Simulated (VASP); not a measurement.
Here is a VASP 6.6.1 calculation.

Contents of POSCAR:

```
SiC
1.0
    3.1280406709      0.0000000000      0.0000000000
   -1.5640203354      2.7089626850      0.0000000000
    0.0000000000      0.0000000000     18.2000000000
Si C
1 1
Direct
    0.3333333333      0.6666666667      0.5987705034
    0.0000000000      0.0000000000      0.5991330916
```

Contents of INCAR.step1:

```
ALGO = Normal ; DIPOL = 0.5 0.5 0.599
EDIFF = 1E-5 ; ENCUT = 580
GGA = PE ; GGA_COMPAT = F
IDIPOL = 3 ; ISMEAR = 0
LASPH = T ; LCHARG = F
LDIPOL = T ; LREAL = F
LWAVE = T ; NBANDS = 11
NELM = 120 ; NELMDL = -8
PREC = Accurate ; SIGMA = 0.04
```

Contents of INCAR.step2:

```
ALGO = Normal ; BPARAM = 11.95
CPARAM = 0.0093 ; DIPOL = 0.5 0.5 0.599
EDIFF = 1E-6 ; ENCUT = 580
GGA_COMPAT = F ; IDIPOL = 3
ISIF = 2 ; ISMEAR = 0
ISTART = 1 ; IVDW_NL = 2
LASPH = T ; LCHARG = T
LDIPOL = T ; LELF = T
LMIXTAU = T ; LREAL = F
LUSE_VDW = T ; LVACPOTAV = T
LVHAR = T ; LWAVE = F
METAGGA = R2SCAN ; NBANDS = 11
NELM = 120 ; PREC = Accurate
SIGMA = 0.04
```

The input KPOINTS:

```
k-points
0
Gamma
  12 12 1
```

Potentials or basis: VASP PAW PBE potentials, release 64 (Si, C).

The run is started by

```bash
$ cat potpaw_PBE.64/Si/POTCAR potpaw_PBE.64/C/POTCAR > POTCAR
$ cp INCAR.step1 INCAR
$ mpirun -np 1 vasp_std > vasp.out
$ cp INCAR.step2 INCAR
$ mpirun -np 1 vasp_std > vasp.out
```

**Question.** What does it give for the band gap on the k mesh?

**Answer.** 2.73 eV.

**Question.** Predict the largest force.

**Answer.** 0.042 eV/Å.

Forces in eV/Å, atoms in the order of the input:
```
Si   0.000  0.000  0.042
C    0.000  0.000 -0.042
```

Caveat: the PAW data sets were made with another functional, which shifts forces and pressure a little.

The VASP run behind this (2 atoms in its input) needed 6.4 min on one MPI rank of Intel Xeon 8259CL. The host was shared with other jobs.
